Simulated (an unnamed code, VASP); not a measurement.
# NaWF3 in VASP and in the unnamed code

```
Na W F
1.0
     4.67725    0.00000    0.00000
    -2.33863    4.05062    0.00000
     0.00000    0.00000    6.00634
Na W F
1 1 3
Direct
  0.00000 0.00000 0.50000
  0.00000 0.00000 0.00000
  0.50000 0.00000 0.50000
  0.00000 0.50000 0.50000
  0.50000 0.50000 0.50000
```

Alike in both runs: functional PBE; k mesh 6 × 6 × 4; occupations gaussian, width 0.1 eV; collinear spin.

The unnamed code relaxed the structure, and its values are those at the end. VASP's run is a single point on that final structure, the one shown.

```csv
,VASP,unnamed code
version,VASP 6.6.1,unnamed code
potentials or method,"VASP PAW PBE potentials, release 64 (Na_pv, W_sv, F)","scalar-relativistic, plane waves, PAW"
plane-wave cutoff (eV),520,420
valence electrons in the cell,42,44
```

The unnamed code gave:

- gap on the k mesh at the Fermi level (eV): none
- pressure (GPa): 0.2
- net moment per atom (μB): 1.36
- size of the moment on the site where the two differ most (μB): 3.73

Question: Estimate VASP's values.

Answer: gap on the k mesh at the Fermi level (eV): none; pressure (GPa): -0.9; net moment per atom (μB): 0.51; size of the moment on the site where the two differ most (μB): 0.92.

The net moments are unlike, so the other rows may belong to different states. Site moments also hang on the region over which each program counts them. A gap of «none» marks a metal or a gap that the smearing closes. VASP's potentials hold 42 valence electrons a cell and the unnamed code's 44, so a difference there can come from the potentials and not from the codes. The unnamed code's warnings: no starting moments.

Neither program's run includes spin-orbit coupling.

Cost of the runs:

- unnamed code: 56 s of wall time on 1 thread of an AMD EPYC 7B13 (Zen 3), started by `dft run input.yaml --threads 1 --pin off --max-ram 2560MiB --backend cpu --events-out ev --progress --plain --runs-dir out`.

Each run was timed once on a host shared with other jobs, which can slow it. The unnamed code's time covers its whole relaxation, of 10 steps. The unnamed code was a development build.
